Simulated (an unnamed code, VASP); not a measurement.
**One calculation of Pt, two programs**

```
Pt
1.0
     2.76067    0.00000    0.00000
    -1.38033    2.39081    0.00000
     0.00000    0.00000    4.79213
Pt
2
Direct
  0.66667 0.33333 0.75000
  0.33333 0.66667 0.25000
```

Alike in both runs: task relaxation of cell and atoms; functional r2SCAN; k mesh 9 × 9 × 4; occupations gaussian, width 0.1 eV; no spin polarisation.

```csv
,VASP,unnamed code
version,VASP 6.6.1,unnamed code
potentials or method,"VASP PAW PBE potentials, release 64 (Pt)","scalar-relativistic, plane waves, PAW"
plane-wave cutoff (eV),600,500
valence electrons in the cell,20,36
```

```csv
,VASP,unnamed code,unnamed code less VASP
"gap on the k mesh at the Fermi level, each at its own relaxed structure (eV)",none,none,-
relaxed volume (Å³/atom),15.45,15.42,-0.039
relaxed length of the cell vector where the two differ most in proportion (Å),4.774,4.769,-0.0049
```

VASP's potentials were made for PBE, not for r2SCAN. A gap of «none» marks a metal or a gap that the smearing closes. VASP's potentials hold 20 valence electrons a cell and the unnamed code's 36, so a difference there can come from the potentials and not from the codes.

Neither program's run includes spin-orbit coupling.
